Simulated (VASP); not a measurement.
Wanted: the native input for a VASP 6.6.1 run.

```
Task                   : single point
Functional             : r2SCAN
Potentials or basis    : VASP PAW PBE potentials, release 64 (Cl, H)
Cutoff                 : 520 eV
k mesh                 : 1 × 1 × 1
Occupations            : fermi-dirac, width 0.02 eV
Spin                   : no spin polarisation
Dipole correction      : no
Further INCAR settings : ALGO = Normal; EDIFF = 1e-06; NBANDS = 36
```

HCl:

```
Cl H
1.0
     6.73866    0.00000    0.00000
     0.00000    6.73866    0.00000
     0.00000    0.00000    6.73866
Cl H
6 6
Direct
  0.01549 0.81925 0.11003
  0.83103 0.19617 0.52190
  0.54111 0.54615 0.23950
  0.17500 0.40101 0.85083
  0.26427 0.90541 0.55147
  0.54944 0.04382 0.96537
  0.08005 0.66389 0.01472
  0.98187 0.07664 0.54053
  0.70160 0.64591 0.20900
  0.01847 0.36317 0.74124
  0.36031 0.97596 0.70366
  0.41246 0.99136 0.08783
```

These files were run (other wordings do the same):

POSCAR

```
HCl
1.0
    6.7386640000      0.0000000000      0.0000000000
    0.0000000000      6.7386640000      0.0000000000
    0.0000000000      0.0000000000      6.7386640000
Cl H
6 6
Direct
    0.0154934355      0.8192450108      0.1100315616
    0.8310274727      0.1961671556      0.5219025798
    0.5411050815      0.5461475957      0.2395047117
    0.1749967479      0.4010141018      0.8508300857
    0.2642706803      0.9054143367      0.5514743907
    0.5494363033      1.0438237579     -0.0346302330
    0.0800541130      0.6638938835      0.0147155363
    0.9818691334      0.0766357235      0.5405313420
    0.7016047212      0.6459112342      0.2090033196
    0.0184721449      0.3631718160      0.7412382981
    0.3603054097      0.9759642107      0.7036576205
    0.4124635566      0.9913576736      0.0878322871
```

INCAR.step1

```
SYSTEM = HCl
ALGO     = Normal         ! electronic algorithm
EDIFF    = 1E-4           ! SCF threshold, eV
ENCUT    = 520            ! plane-wave cutoff, eV
GGA      = PE             ! functional
ISMEAR   = -1             ! smearing method
LASPH    = .TRUE.         ! aspherical terms in the spheres
LCHARG   = .FALSE.        ! write CHGCAR
LREAL    = .FALSE.        ! projectors in reciprocal space
LWAVE    = .TRUE.         ! write WAVECAR
NBANDS   = 36             ! bands
NELM     = 100            ! most SCF steps
PREC     = Accurate       ! precision mode
SIGMA    = 0.02           ! smearing width, eV
```

INCAR.step2

```
SYSTEM = HCl
ALGO     = Normal         ! electronic algorithm
EDIFF    = 1E-6           ! SCF threshold, eV
ENCUT    = 520            ! plane-wave cutoff, eV
ISIF     = 2              ! what is computed and relaxed
ISMEAR   = -1             ! smearing method
ISTART   = 1            
LASPH    = .TRUE.         ! aspherical terms in the spheres
LCHARG   = .TRUE.         ! write CHGCAR
LELF     = .TRUE.         ! ELF
LMIXTAU  = .TRUE.       
LREAL    = .FALSE.        ! projectors in reciprocal space
LVHAR    = .TRUE.       
LWAVE    = .FALSE.        ! write WAVECAR
METAGGA  = R2SCAN         ! meta-GGA
NBANDS   = 36             ! bands
NELM     = 100            ! most SCF steps
PREC     = Accurate       ! precision mode
SIGMA    = 0.02           ! smearing width, eV
```

KPOINTS

```
k-points
0
G
  1 1 1
  0 0 0
```

Potentials or basis: VASP PAW PBE potentials, release 64 (Cl, H).

Launch:

```bash
$ cat potpaw_PBE.64/Cl/POTCAR potpaw_PBE.64/H/POTCAR > POTCAR
$ cp INCAR.step1 INCAR
$ mpirun -np 1 vasp_gam > vasp.out
$ cp INCAR.step2 INCAR
$ mpirun -np 1 vasp_gam > vasp.out
```

Results of the run:

```json
{
  "Pressure": "-0.1 GPa",
  "Largest force": "0.380 eV/Å"
}
```

Caveat: the k points lie up to 0.93 Å⁻¹ apart, too coarse for converged energies, forces and pressures; the PAW data sets were made with another functional, which shifts forces and pressure a little.

It took 57 s on 1 thread of Intel(R) Xeon(R) Platinum 8488C (Sapphire Rapids), on a shared host, peak memory 0.35 GiB.
